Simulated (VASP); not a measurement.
# TiTe2 (P-3m1) in VASP: a series of runs

The runs below take TiTe2 through relaxation of shape and atoms at fixed volume, with PBE+D3(BJ), BLYP+D3(BJ).

All numbers are computed with VASP 6.6.1; they aren't measurements. Logs are shortened: lines on timing, memory, paths and dates and some standing lists are left out, and cuts for length are marked.

### 1 The cell of the first run

It takes space group P-3m1 (No. 164, trigonal). Conventional cell: a = 3.657 Å, b = 3.657 Å, c = 6.254 Å, α = 90.00°, β = 90.00°, γ = 120.00°. Within 3.7 Å of Ti (site symmetry -3m) lie 6 Te at 2.72 Å and 6 Ti at 3.66 Å. Within 3.7 Å of Te (site symmetry 3m) lie 3 Ti at 2.72 Å and 9 Te at 3.53 to 3.66 Å.

### 2 Relaxation of shape and atoms at fixed volume, PBE+D3(BJ) (24.15 Å³/atom)

Input file INCAR:

```
SYSTEM = TiTe2
  PREC = Accurate
  ENCUT = 600
  EDIFF = 1E-6
  ISMEAR = 0
  SIGMA = 0.05
  LREAL = .FALSE.
  LASPH = .TRUE.
  NELM = 100
  ALGO = Normal
  ISIF = 4
  LWAVE = .FALSE.
  LCHARG = .FALSE.
  GGA = PE
  IVDW = 12
  IBRION = 2
  NSW = 60
  EDIFFG = -0.01
```

Input file KPOINTS:

```
Automatic mesh
0
G
  8 8 4
  0 0 0
```

Input file POSCAR:

```
TiTe2
1.0
    3.6573919103      0.0000000000      0.0000000000
   -1.8286959552      3.1673943059      0.0000000000
    0.0000000000      0.0000000000      6.2541882895
Ti Te
1 2
Direct
    0.0000000000      0.0000000000      0.0000000000
    0.3333333333      0.6666666667      0.2743011113
    0.6666666667      0.3333333333      0.7256988887
```

Potentials or basis: VASP PAW PBE potentials, release 64 (Ti_sv, Te).

On the command line:

```sh
$ cat potpaw_PBE.64/Ti_sv/POTCAR potpaw_PBE.64/Te/POTCAR > POTCAR
$ mpirun -np 1 vasp_std > vasp.out
```

OUTCAR:

```text
SYSTEM = TiTe2
   PREC = Accurate
   ENCUT = 600
   EDIFF = 1E-6
   ISMEAR = 0
   LREAL = .FALSE.
   LASPH = .TRUE.
   NELM = 100
   ISIF = 4
   GGA = PE
   IVDW = 12
   IBRION = 2
   NSW = 60
   EDIFFG = -0.01
 IVDW          = 12

 ion  position               nearest neighbor table
   1  0.000  0.000  0.000-   2 2.72   3 2.72   3 2.72   2 2.72   3 2.72   2 2.72
   2  0.333  0.667  0.274-   1 2.72   1 2.72   1 2.72   3 3.53   3 3.53   3 3.53
   3  0.667  0.333  0.726-   1 2.72   1 2.72   1 2.72   2 3.53   2 3.53   2 3.53

  LATTYP: Found a hexagonal cell.
 ALAT       =     3.6573919103
 C/A-ratio  =     1.7100131577

  Lattice vectors:

 A1 = (   3.6573919103,   0.0000000000,   0.0000000000)
 A2 = (  -1.8286959552,   3.1673943059,   0.0000000000)
 A3 = (   0.0000000000,   0.0000000000,   6.2541882895)

Analysis of symmetry for initial positions (statically):
=====================================================================
 Subroutine PRICEL returns:
 Original cell was already a primitive cell.

 Routine SETGRP: Setting up the symmetry group for a
 hexagonal supercell.

 Subroutine GETGRP returns: Found 12 space group operations
 (whereof 12 operations were pure point group operations)
 out of a pool of 24 trial point group operations.

The static configuration has the point symmetry D_3d.

Analysis of symmetry for dynamics (positions and initial velocities):
=====================================================================
 Subroutine PRICEL returns:
 Original cell was already a primitive cell.

 Routine SETGRP: Setting up the symmetry group for a
 hexagonal supercell.

 Subroutine GETGRP returns: Found 12 space group operations
 (whereof 12 operations were pure point group operations)
 out of a pool of 24 trial point group operations.

The dynamic configuration has the point symmetry D_3d.

 Subroutine INISYM returns: Found 12 space group operations
 (whereof 12 operations are pure point group operations),
 and found     1 'primitive' translations

----------------------------------------------------------------------------------------

                                     Primitive cell

  volume of cell :      72.4510

  direct lattice vectors                    reciprocal lattice vectors
     3.657391910  0.000000000  0.000000000     0.273418880  0.157858464  0.000000000
    -1.828695955  3.167394306  0.000000000     0.000000000  0.315716928  0.000000000
     0.000000000  0.000000000  6.254188290     0.000000000  0.000000000  0.159892852

  length of vectors
     3.657391910  3.657391910  6.254188290     0.315716928  0.315716928  0.159892852

  position of ions in fractional coordinates (direct lattice)
     0.000000000  0.000000000  0.000000000
     0.333333333  0.666666667  0.274301111
     0.666666667  0.333333333  0.725698889

  ion indices of the primitive-cell ions
   primitive index   ion index
                 1           1
                 2           2
                 3           3

----------------------------------------------------------------------------------------

 KPOINTS: Automatic mesh

Automatic generation of k-mesh.
 Grid dimensions read from file:
 generate k-points for:    8    8    4

 Generating k-lattice:

  Cartesian coordinates                     Fractional coordinates (reciprocal lattice)
     0.034177360  0.019732308  0.000000000     0.125000000  0.000000000  0.000000000
     0.000000000  0.039464616  0.000000000     0.000000000  0.125000000  0.000000000
     0.000000000  0.000000000  0.039973213     0.000000000  0.000000000  0.250000000

  Length of vectors
     0.039464616  0.039464616  0.039973213

  Shift w.r.t. Gamma in fractional coordinates (k-lattice)
     0.000000000  0.000000000  0.000000000

 Subroutine IBZKPT returns following result:
 ===========================================

 Found     35 irreducible k-points:

 Following reciprocal coordinates:
            Coordinates               Weight
  0.000000  0.000000  0.000000      1.000000
  0.125000  0.000000  0.000000      6.000000
  0.250000  0.000000  0.000000      6.000000
  0.375000  0.000000  0.000000      6.000000
  0.500000  0.000000  0.000000      3.000000
  0.125000  0.125000  0.000000      6.000000
[... 16 lines left out ...]
 -0.125000  0.500000  0.250000     12.000000
  0.250000  0.250000  0.250000     12.000000
 [... further k-points ...]
   k-points           NKPTS =     35   k-points in BZ     NKDIM =     35   number of bands    NBANDS=     16
   number of dos      NEDOS =    301   number of ions     NIONS =      3
   total plane-waves  NPLWV =  45000
   dimension x,y,z NGX =    30 NGY =   30 NGZ =   50
   dimension x,y,z NGXF=    60 NGYF=   60 NGZF=  100
   ions per type =               1   2
   NGX,Y,Z   is equivalent  to a cutoff of  13.64, 13.64, 13.29 a.u.
   NGXF,Y,Z  is equivalent  to a cutoff of  27.27, 27.27, 26.58 a.u.
 SYSTEM =  TiTe2
   PREC   = accura    normal or accurate (medium, high low for compatibility)
   ISTART =      0    job   : 0-new  1-cont  2-samecut
   ICHARG =      2    charge: 1-file 2-atom 10-const
   ISPIN  =      1    spin polarized calculation?
   LNONCOLLINEAR =      F non collinear calculations
   LSORBIT =      F    spin-orbit coupling
   LASPH  =      T    aspherical Exc in radial PAW
   ENCUT  =  600.0 eV  44.10 Ry    6.64 a.u.   7.30  7.30 12.49*2*pi/ulx,y,z
   NELM   =    100;   NELMIN=  2; NELMDL= -5     # of ELM steps
   EDIFF  = 0.1E-05   stopping-criterion for ELM
   LREAL  =      F    real-space projection
   EDIFFG = -.1E-01   stopping-criterion for IOM
   NSW    =     60    number of steps for IOM
   IBRION =      2    ionic relax: 0-MD 1-quasi-New 2-CG
   NFREE  =      1    steps in history (QN), initial steepest desc. (CG)
   ISIF   =      4    stress and relaxation
   ISYM   =      2    0-nonsym 1-usesym 2-fastsym
   POTIM  = 0.5000    time-step for ionic-motion
   TEBEG  =    0.0;   TEEND  =   0.0 temperature during run
   PSTRESS=    0.0 pullay stress
   NELECT =      24.0000    total number of electrons
   NUPDOWN=      -1.0000    fix difference up-down
   EMIN   =  10.00;   EMAX   =-10.00  energy-range for DOS
   EFERMI =   0.00;   METHOD = LEGACY
   ISMEAR =     0;   SIGMA  =   0.05  broadening in eV -4-tet -1-fermi 0-gaus
   EFERMI_NEDOS =   21; number of points for ismear=-14 and -15
   IALGO  =     38    algorithm
   IMIX   =      4    mixing-type and parameters
     AMIX     =   0.40;   BMIX     =  1.00
     AMIX_MAG =   1.60;   BMIX_MAG =  1.00
  volume/ion in A,a.u.               =      24.15       162.97
  Fermi-wavevector in a.u.,A,eV,Ry     =   1.132740  2.140569 17.457646  1.283101
  Thomas-Fermi vector in A             =   2.269442
   LORBIT       =      0    0 simple, 1 ext, 2 COOP (PROOUT), +10 PAW based schemes
   GGA     = PE    functional components
   LHFCALC =     F    Hartree Fock is set to
   AEXX    =    0.0000 exact exchange contribution
   IVDW    =    12    specifies the selected vdW correction
   LEPSILON=     F    determine dielectric tensor
   LRPA    =     F    only Hartree local field effects (RPA)
 conjugate gradient relaxation of ions
 non-spin polarized calculation
 Gauss-broadening in eV      SIGMA  =   0.05
  energy-cutoff  :      600.00
  volume of cell :       72.45
 maximum number of plane-waves:      2449
 NGX is ok and might be reduce to    30

--------------------------------------- Ionic step        1  -------------------------------------------

 number of electron      23.9999994 magnetization

 Free energy of the ion-electron system (eV)
  ---------------------------------------------------
  ext. energy  EPLUGINS =         0.00000000
  ---------------------------------------------------
  free energy    TOTEN  =       -16.06431831 eV

  energy without entropy =      -16.06292766  energy(sigma->0) =      -16.06362298

------------------------ aborting loop because EDIFF is reached ----------------------------------------

 Edisp (eV)   -1.63521

 E8    (eV) :    -0.7570

  FORCE on cell =-STRESS in cart. coord.  units (eV):
  Direction    XX          YY          ZZ          XY          YZ          ZX
  --------------------------------------------------------------------------------------
  -------------------------------------------------------------------------------------
  Total       1.05352     1.05352     1.17541    -0.00000     0.00000     0.00000
  in kB      23.29752    23.29752    25.99300    -0.00000     0.00000     0.00000
  external pressure =       24.20 kB  Pullay stress =        0.00 kB

 VOLUME and BASIS-vectors are now :
 -----------------------------------------------------------------------------
  energy-cutoff  :      600.00
  volume of cell :       72.45
      direct lattice vectors                 reciprocal lattice vectors
     3.657391910  0.000000000  0.000000000     0.273418880  0.157858464  0.000000000
    -1.828695955  3.167394306  0.000000000     0.000000000  0.315716928  0.000000000
     0.000000000  0.000000000  6.254188290     0.000000000  0.000000000  0.159892852
[... 165 lines left out ...]
 POSITION                                       TOTAL-FORCE (eV/Angst)
 -----------------------------------------------------------------------------------
      0.00000      0.00000      0.00000         0.000000     -0.000000      0.000000
     -0.00000      2.11110      1.73166        -0.000000     -0.000000      0.005349
      1.82827      1.05555      4.52547         0.000000      0.000000     -0.005349
 -----------------------------------------------------------------------------------
    total drift:                               -0.000000     -0.000000      0.000000

  FREE ENERGIE OF THE ION-ELECTRON SYSTEM (eV)
  ---------------------------------------------------
  free  energy   TOTEN  =       -17.7024934076 eV

  energy  without entropy=      -17.7014118597  energy(sigma->0) =      -17.70195263

--------------------------------------- Ionic step        6  -------------------------------------------

 number of electron      23.9999994 magnetization

 Free energy of the ion-electron system (eV)
  ---------------------------------------------------
  ext. energy  EPLUGINS =         0.00000000
  ---------------------------------------------------
  free energy    TOTEN  =       -16.06711156 eV

  energy without entropy =      -16.06599062  energy(sigma->0) =      -16.06655109

 E-fermi :   8.1341     XC(G=0): -10.3846

 val. band max:        8.0794170286   @ k =   0.5000   0.0000   0.0000
 cond. band min:       8.1404830386   @ k =   0.3750   0.0000   0.0000
 fundamental gap:      0.0610660100
 Fermi energy:         8.1340980317

 k-point     1 :       0.0000    0.0000    0.0000
  band No.  band energies     occupation
      1     -49.1558      2.00000
      2     -25.4230      2.00000
      3     -25.4230      2.00000
      4     -25.4032      2.00000
      5      -4.8943      2.00000
      6      -2.9616      2.00000
[... 8 lines left out ...]
     15       9.5351      0.00000
     16      11.2423      0.00000
[... 419 lines left out ...]
 k-point    24 :       0.2500    0.2500    0.2500
  band No.  band energies     occupation
      1     -49.1510      2.00000
      2     -25.4720      2.00000
      3     -25.4486      2.00000
      4     -25.3887      2.00000
      5      -2.8998      2.00000
      6      -2.3513      2.00000
[... 8 lines left out ...]
     15       9.7148      0.00000
     16      10.3500      0.00000

 [... further k-points ...]

------------------------ aborting loop because EDIFF is reached ----------------------------------------

 Edisp (eV)   -1.63542

 E8    (eV) :    -0.7571

  FORCE on cell =-STRESS in cart. coord.  units (eV):
  Direction    XX          YY          ZZ          XY          YZ          ZX
  --------------------------------------------------------------------------------------
  -------------------------------------------------------------------------------------
  Total       0.86971     0.86971     0.86574    -0.00000     0.00000     0.00000
  in kB      19.23280    19.23280    19.14486    -0.00000     0.00000     0.00000
  external pressure =       19.20 kB  Pullay stress =        0.00 kB

 VOLUME and BASIS-vectors are now :
 -----------------------------------------------------------------------------
  energy-cutoff  :      600.00
  volume of cell :       72.45
      direct lattice vectors                 reciprocal lattice vectors
     3.658630303 -0.000000000 -0.000000000     0.273326332  0.157805031  0.000000000
    -1.829315152  3.168466786  0.000000000     0.000000000  0.315610062  0.000000000
    -0.000000000 -0.000000000  6.249955103     0.000000000  0.000000000  0.160001149

 POSITION                                       TOTAL-FORCE (eV/Angst)
 -----------------------------------------------------------------------------------
     -0.00000      0.00000      0.00000        -0.000000     -0.000000      0.000000
     -0.00000      2.11231      1.73050        -0.000000     -0.000000      0.002069
      1.82932      1.05616      4.51945         0.000000      0.000000     -0.002069
 -----------------------------------------------------------------------------------
    total drift:                                0.000000     -0.000000     -0.000000

  FREE ENERGIE OF THE ION-ELECTRON SYSTEM (eV)
  ---------------------------------------------------
  free  energy   TOTEN  =       -17.7025364272 eV

  energy  without entropy=      -17.7014154890  energy(sigma->0) =      -17.70197596

 reached required accuracy - stopping structural energy minimisation
```

It took 92 s on 1 thread of Intel Xeon Platinum 8488C (Sapphire Rapids), shared host; peak memory 0.24 GiB.

Results:

* Free energy: -17.7025 eV
* Energy gained by relaxing: 1.0 meV/atom
* Ionic steps: 6
* Pressure after relaxing: 1.9 GPa
* Band gap on the k mesh: zero (bands 12 and 13 overlap by 0.84 eV)
* Dispersion energy per atom: -0.545 eV

Forces in eV/Å, atoms in the order of the input:
```
Ti   0.000  0.000  0.000
Te   0.000  0.000  0.002
Te   0.000  0.000 -0.002
```

Step by step:
| step | energy change (eV) | largest force (eV/Å) | pressure (GPa) | volume (Å³) |
| --- | --- | --- | --- | --- |
| 1 | 0.0000 | 0.1895 | 2.42 | 72.45 |
| 2 | -0.0024 | 0.0735 | 2.16 | 72.45 |
| 3 | -0.0028 | 0.0052 | 1.94 | 72.45 |
| 4 | -0.0028 | 0.0096 | 1.96 | 72.45 |
| 5 | -0.0030 | 0.0053 | 1.94 | 72.45 |
| 6 | -0.0030 | 0.0021 | 1.92 | 72.45 |

Final structure:
```
Ti Te
1.0
     3.65863    0.00000    0.00000
    -1.82932    3.16847    0.00000
     0.00000    0.00000    6.24996
Ti Te
1 2
Direct
  0.00000 0.00000 0.00000
  0.33333 0.66667 0.27688
  0.66667 0.33333 0.72312
```

Caveat: spin-orbit coupling is left out, which moves the levels of the heavy elements.

### 3 Relaxation of shape and atoms at fixed volume, BLYP+D3(BJ) (24.46 Å³/atom)

This run uses another cell than the first one, of 24.46 Å³/atom.

Input file INCAR:

```
AGGAC    = 1.0          
AGGAX    = 1.0          
ALDAC    = 0.0          
ALDAX    = 1.0          
ALGO     = Normal         # electronic algorithm
EDIFF    = 1E-6           # SCF threshold, eV
EDIFFG   = -0.01          # ionic threshold
ENCUT    = 600            # plane-wave cutoff, eV
GGA      = B5             # functional
IBRION   = 2              # ionic algorithm
ISIF     = 4              # what is computed and relaxed
ISMEAR   = 0              # smearing method
IVDW     = 12             # dispersion correction
LASPH    = T              # aspherical terms in the spheres
LCHARG   = F              # write CHGCAR
LREAL    = F              # projectors in reciprocal space
LWAVE    = F              # write WAVECAR
NELM     = 100            # most SCF steps
NSW      = 60             # ionic steps
PREC     = Accurate       # precision mode
SIGMA    = 0.05           # smearing width, eV
VDW_A1   = 0.4298       
VDW_A2   = 4.2359       
VDW_S6   = 1.0          
VDW_S8   = 2.6996
```

Input file KPOINTS:

```
k-points
0
Gamma
  8 8 4
```

Input file POSCAR:

```
TiTe2
1.0
    3.6981308843      0.0000000000      0.0000000000
   -1.8490654422      3.2026752923      0.0000000000
    0.0000000000      0.0000000000      6.1947200169
Ti Te
1 2
Direct
    0.0000000000      0.0000000000      0.0000000000
    0.3333333333      0.6666666667      0.2729448537
    0.6666666667      0.3333333333      0.7270551463
```

Potentials or basis: VASP PAW PBE potentials, release 64 (Ti_sv, Te).

On the command line:

```sh
$ cat potpaw_PBE.64/Ti_sv/POTCAR potpaw_PBE.64/Te/POTCAR > POTCAR
$ mpirun -np 1 vasp_std > vasp.out
```

Wall time 2.1 min (1 thread of Intel Xeon Platinum 8488C (Sapphire Rapids), shared host); peak memory 0.24 GiB.

It converged, with:

* Free energy: -17.3460 eV
* Energy gained by relaxing: 1.2 meV/atom
* Ionic steps: 5
* Pressure after relaxing: 2.1 GPa
* Largest force after relaxing: 0.005 eV/Å
* Band gap on the k mesh: zero (bands 12 and 13 overlap by 0.75 eV)
* Dispersion energy per atom: -1.265 eV

Forces on the atoms (eV/Å):
```
Ti   0.000  0.000  0.000
Te   0.000  0.000  0.005
Te   0.000  0.000 -0.005
```

Stress tensor (GPa, compression positive):
```
2.15 0.00 0.00
0.00 2.15 0.00
0.00 0.00 2.06
```

Step by step:
```csv
step,energy change (eV),largest force (eV/Å),pressure (GPa),volume (Å³)
1,0.0000,0.2135,2.62,73.37
2,-0.0031,0.0781,2.33,73.37
3,-0.0035,0.0026,2.11,73.37
4,-0.0035,0.0067,2.12,73.37
5,-0.0036,0.0046,2.12,73.37
```

Final structure:
```
Ti Te
1.0
     3.69641    0.00000    0.00000
    -1.84821    3.20119    0.00000
     0.00000    0.00000    6.20048
Ti Te
1 2
Direct
  0.00000 0.00000 0.00000
  0.33333 0.66667 0.27558
  0.66667 0.33333 0.72442
```

Levels at points of the mesh, in eV from the Fermi level:
| k point | band 10 | band 11 | band 12 | band 13 | band 14 | band 15 |
| --- | --- | --- | --- | --- | --- | --- |
| (0.00, 0.00, 0.00) | 0.32 | 0.42 | 0.42 | 1.03 | 1.23 | 1.23 |
| (0.50, 0.00, 0.00) | -2.50 | -1.77 | -1.32 | 0.01 | 1.23 | 1.62 |
| (0.00, 0.00, 0.50) | -1.61 | 0.40 | 0.40 | 0.68 | 0.68 | 1.21 |
| (0.50, 0.00, 0.50) | -2.23 | -0.74 | -0.43 | -0.33 | 1.23 | 1.59 |

Caveat: the dispersion term is far too large for a dense solid, which distorts pressure and volume; the PAW data sets were made with another functional, which shifts forces and pressure a little; spin-orbit coupling is left out, which moves the levels of the heavy elements.

The gap in the log of VASP goes by the Fermi energy; the results here count the filled bands.